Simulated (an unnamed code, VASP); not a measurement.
## One calculation of MnS, two programs

The input INCAR:

```
SYSTEM = MnS
PREC = Accurate ; ENCUT = 520
EDIFF = 1E-7 ; ISMEAR = -1
SIGMA = 0.05 ; LREAL = .FALSE.
LASPH = .TRUE. ; NELM = 150
ALGO = Normal ; ISIF = 2
LWAVE = .FALSE. ; LCHARG = .FALSE.
ISPIN = 2 ; MAGMOM = 4 0
LORBIT = 11 ; LMAXMIX = 4
NBANDS = 20
```

Contents of KPOINTS:

```
regular mesh
0
G
  9 9 9
  0 0 0
```

The input POSCAR:

```
MnS
1.0
    0.0000000000      2.6217488470      2.6217488470
    2.6217488470      0.0000000000      2.6217488470
    2.6217488470      2.6217488470      0.0000000000
Mn S
1 1
Direct
    0.0000000000      0.0000000000      0.0000000000
    0.5000000000      0.5000000000      0.5000000000
```

Contents of input.yaml:

```yaml
crystal:
  lattice:
    - [0.0, 2.621748847, 2.621748847]
    - [2.621748847, 0.0, 2.621748847]
    - [2.621748847, 2.621748847, 0.0]
  atoms:
    - { symbol: Mn, position: [0.0, 0.0, 0.0], spin: 4.0 }
    - { symbol: S, position: [0.5, 0.5, 0.5] }
hamiltonian:
  xc: lda
  pseudopotentials: { kind: paw }
magnetization:
  spin_polarized: true
kpoints:
  mp_grid: { grid: [9, 9, 9] }
scf:
  occupations: { method: fermi_dirac, width: 0.05 }
output:
  forces: true
  stress: true
  eigenvalues: true
  write_density: true
  write_potential: true
  elf: true
  volumetric_format: npy
```

Alike in both runs: task single point; functional LDA; k mesh 9 × 9 × 9; occupations fermi-dirac, width 0.05 eV; collinear spin.

|  | VASP | unnamed code |
| --- | --- | --- |
| version | VASP 6.6.1 | unnamed code |
| potentials or method | VASP PAW LDA potentials, release 64 (Mn_pv, S) | unnamed-code PAW |
| plane-wave cutoff (eV) | 520 | 420 |
| valence electrons in the cell | 19 | 21 |

```csv
,VASP,unnamed code,unnamed code less VASP
gap on the k mesh at the Fermi level (eV),none,none,-
pressure (GPa),-12.8,-12.1,+0.73
net moment per atom (μB),2.28,2.31,+0.031
size of the moment on the site where the two differ most (μB),0.10,0.15,+0.048
```

LDA's correlation is that of Perdew and Zunger in VASP and of Perdew and Wang (1992) in the unnamed code. Site moments also hang on the region over which each program counts them. A gap of «none» marks a metal or a gap that the smearing closes. VASP's potentials hold 19 valence electrons a cell and the unnamed code's 21, so a difference there can come from the potentials and not from the codes.

Cost of the runs:

- unnamed code: 2.7 s of wall time on 2 threads of an Arm Neoverse V1, started by `dft run input.yaml --threads 2 --pin off --max-ram 5632MiB --backend cpu --events-out ev --progress --plain --runs-dir out`.

Each time is that of a single run on a host shared with other jobs, which can slow it. A time includes anything else that the run computed. The unnamed code was a development build.
